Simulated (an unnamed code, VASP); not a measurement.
Two plane-wave programs on Pt

The input INCAR:

```
SYSTEM = Pt
PREC     = Accurate       ! precision mode
ENCUT    = 520            ! plane-wave cutoff, eV
EDIFF    = 1E-6           ! SCF threshold, eV
ISMEAR   = 0              ! smearing method
SIGMA    = 0.15           ! smearing width, eV
LREAL    = .FALSE.        ! projectors in reciprocal space
LASPH    = .TRUE.         ! aspherical terms in the spheres
NELM     = 100            ! most SCF steps
ALGO     = Normal         ! electronic algorithm
ISIF     = 2              ! what is computed and relaxed
LWAVE    = .FALSE.        ! write WAVECAR
LCHARG   = .TRUE.         ! write CHGCAR
GGA      = PS             ! functional
LELF     = .TRUE.         ! ELF
LVHAR    = .TRUE.       
NBANDS   = 17             ! bands
```

The input KPOINTS:

```
regular mesh
0
G
  18 18 10
  0 0 0
```

The input POSCAR:

```
Pt
1.0
    2.7251897179      0.0000000000      0.0000000000
   -1.3625948590      2.3600835258      0.0000000000
    0.0000000000      0.0000000000      4.7854000000
Pt
2
Direct
    0.6666666667      0.3333333333      0.7500000000
    0.3333333333      0.6666666667      0.2500000000
```

Input for the unnamed code:

```yaml
crystal:
  lattice:
    - [2.7251897179, 0.0, 0.0]
    - [-1.362594859, 2.3600835258, 0.0]
    - [0.0, 0.0, 4.7854]
  atoms:
    - { symbol: Pt, position: [0.6666666667, 0.3333333333, 0.75] }
    - { symbol: Pt, position: [0.3333333333, 0.6666666667, 0.25] }
basis:
  ecutwfc: 420
kpoints:
  mp_grid: { grid: [18, 18, 10] }
hamiltonian:
  xc: pbesol
scf:
  occupations: { method: gaussian, width: 0.15 }
output:
  forces: true
  stress: true
  eigenvalues: true
  write_density: true
  write_potential: true
  elf: true
  volumetric_format: npy
```

Alike in both runs: task single point; functional PBEsol; k mesh 18 × 18 × 10; occupations gaussian, width 0.15 eV; no spin polarisation.

|  | VASP | unnamed code |
| --- | --- | --- |
| version | VASP 6.6.1 | unnamed code |
| potentials or method | VASP PAW PBE potentials, release 64 (Pt) | scalar-relativistic, plane waves, PAW |
| plane-wave cutoff (eV) | 520 | 420 |
| valence electrons in the cell | 20 | 36 |

The unnamed code gave:

* gap on the k mesh at the Fermi level (eV): none
* pressure (GPa): -3.9
* traceless stress, the component that is largest in VASP (GPa): -2.26

Task: Estimate VASP's values.

Result: gap on the k mesh at the Fermi level (eV): none; pressure (GPa): -4.3; traceless stress, the component that is largest in VASP (GPa): -2.37.

VASP's potentials were made for PBE, not for PBEsol. A gap of «none» marks a metal or a gap that the smearing closes. VASP's potentials hold 20 valence electrons a cell and the unnamed code's 36, so a difference there can come from the potentials and not from the codes.

Neither program's run includes spin-orbit coupling.

How long it took:

|  | unnamed code | VASP |
| --- | --- | --- |
| wall time | 14 s | not given |
| run on | 1 thread | 1 core |
| processor | Arm Neoverse N1 | Intel Xeon 6975P-C (Granite Rapids) |
| launch command | `dft run input.yaml --threads 1 --pin off --max-ram 2048MiB --backend cpu --events-out ev --progress --plain --runs-dir out` | `mpirun -np 1 vasp_std > vasp.out` |

Each time is that of a single run on a shared host, so it is rough. A time includes anything else that the run computed. The unnamed code was a development build. These times show the scale of the cost.
